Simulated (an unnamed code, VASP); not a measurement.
SnO2 in VASP and in the unnamed code

```
Sn O
1.0
     3.00086    0.00000    0.00000
    -1.50043    2.65186    0.00000
     0.00000    0.00000   28.88642
Sn O
1 2
Direct
  0.33454 0.66907 0.31157
  0.66607 0.33213 0.35349
  0.66607 0.33213 0.26964
```

Change from the starting cell: uniaxial_x strain -2.0%.

Alike in both runs: task single point; functional HSE06; k mesh 6 × 6 × 1; no spin polarisation.

|  | VASP | unnamed code |
| --- | --- | --- |
| version | VASP 6.6.1 | unnamed code |
| potentials or method | VASP PAW PBE potentials, release 64 (Sn_d, O) | plane waves, PAW |
| plane-wave cutoff (eV) | 520 | 420 |
| occupations | gaussian, width 0.01 eV | fixed |
| valence electrons in the cell | 26 | 26 |

The unnamed code gave:

- gap on the k mesh at the Fermi level (eV): 2.13
- rms of the force components (eV/Å): 0.168

Q: Which values does VASP return?

A: gap on the k mesh at the Fermi level (eV): 2.09; rms of the force components (eV/Å): 0.129.

Atom by atom the forces differ by 0.039 eV/Å (rms over components). The unnamed code's warnings: stress exchange threshold loose, stress scf threshold loose.

Time and hardware:

|  | VASP | unnamed code |
| --- | --- | --- |
| wall time | not given | 66 s |
| run on | 1 core | 4 threads |
| processor | Intel Xeon Platinum 8375C (Ice Lake) | Arm Neoverse V2 |
| launch command | `mpirun -np 1 vasp_std > vasp.out` | `dft run input.yaml --threads 4 --pin off --max-ram 5529MiB --backend cpu --events-out ev --progress --plain --runs-dir out` |

Each time is that of a single run on a host shared with other jobs, which can slow it. A run may also have computed things that aren't shown. The unnamed code was a development build. These times show the scale of the cost.
